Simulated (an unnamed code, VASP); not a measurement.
# KSn3Au in VASP and in the unnamed code

POSCAR

```
KSn3Au
1.0
    0.0000000000      4.9398300000      0.0000000000
    4.9398300000      0.0000000000      0.0000000000
    2.4699150000      2.4699150000     -5.4913520000
K Au Sn
1 1 3
Direct
    0.0000000000      0.0000000000      0.0000000000
    0.3580800000      0.3580800000      0.2838400000
    0.6003900000      0.6003900000      0.7992200000
    0.2497100000      0.7497100000      0.5005800000
    0.7497100000      0.2497100000      0.5005800000
```

Contents of INCAR.step1:

```
PREC = Accurate
ENCUT = 520
ISMEAR = 0
SIGMA = 0.0545
LREAL = False
LASPH = True
NELM = 100
NBANDS = 39
GGA = PE
ALGO = Normal
EDIFF = 1E-4
LWAVE = True
LCHARG = False
```

INCAR.step2

```
PREC = Accurate
ENCUT = 520
EDIFF = 1E-7
ISMEAR = 0
SIGMA = 0.0545
LREAL = False
LASPH = True
NELM = 100
ALGO = Normal
ISIF = 2
LWAVE = False
LCHARG = False
METAGGA = R2SCAN
LMIXTAU = True
NBANDS = 39
ISTART = 1
```

Contents of KPOINTS:

```
regular mesh
0
Gamma
  8 8 8
```

Input for the unnamed code:

```yaml
crystal:
  lattice:
    - [0.0, 4.93983, 0.0]
    - [4.93983, 0.0, 0.0]
    - [2.469915, 2.469915, -5.491352]
  atoms:
    - { symbol: K, position: [0.0, 0.0, 0.0] }
    - { symbol: Au, position: [0.35808, 0.35808, 0.28384] }
    - { symbol: Sn, position: [0.60039, 0.60039, 0.79922] }
    - { symbol: Sn, position: [0.24971, 0.74971, 0.50058] }
    - { symbol: Sn, position: [0.74971, 0.24971, 0.50058] }
  symmetry: { tolerance: 0.0003 }
kpoints:
  mp_grid: { grid: [8, 8, 8], shift: [0, 0, 0] }
  band_path:
    path:
      - [0.0, 0.0, 0.0]
      - [0.5, 0.5, 0.5]
      - [0.5, 0.5, 0.75]
      - [0.5, 0.0, 0.5]
      - [0.0, 0.0, 0.0]
      - [0.0, 0.0, 0.5]
      - [0.39884777, 0.0, 0.69942389]
      - [0.60115223, 0.0, 0.30057611]
      - [0.0, 0.0, 0.0]
      - [0.5, 0.5, 0.5]
      - [0.60115223, 0.39884777, 0.5]
    npoints: 6
magnetization:
  spin_polarized: false
scf:
  occupations: { method: gaussian, width: 0.0545 }
  lower_state_search: "off"
  max_iter: 200
hamiltonian:
  pseudopotentials: { kind: paw }
  xc: r2scan
basis:
  ecutwfc: 500
  fft_grid_basis: typed
output:
  forces: true
  stress: true
  eigenvalues: true
  bader: true
  populations: true
  elf: true
  write_potential: true
  volumetric_format: npy
  dos:
    e_range: [-12, 8]
    de: 0.05
    projected: { site_lists: { Au: [Au], K: [K], Sn: [Sn] } }
checkpoint:
  read: saved_state
```

Alike in both runs: task single point; functional r2SCAN; k mesh 8 × 8 × 8; occupations gaussian, width 0.0545 eV; no spin polarisation.

|  | VASP | unnamed code |
| --- | --- | --- |
| version | VASP 6.6.1 | unnamed code |
| potentials or method | VASP PAW PBE potentials, release 64 (K_sv, Au, Sn_d) | PAW plane waves |
| plane-wave cutoff (eV) | 520 | 500 |
| valence electrons in the cell | 62 | 70 |

|  | VASP | unnamed code | unnamed code less VASP |
| --- | --- | --- | --- |
| pressure (GPa) | 3.2 | 3.2 | -0.03 |
| traceless stress, the component that is largest in VASP (GPa) | 1.18 | 1.19 | +0.005 |
| rms of the force components (eV/Å) | 0.095 | 0.095 | +0.0001 |

VASP's potentials were made for PBE, not for r2SCAN. Atom by atom the forces differ by 0.002 eV/Å (rms over components). VASP's potentials hold 62 valence electrons a cell and the unnamed code's 70, so a difference there can come from the potentials and not from the codes.

Neither program's run includes spin-orbit coupling.
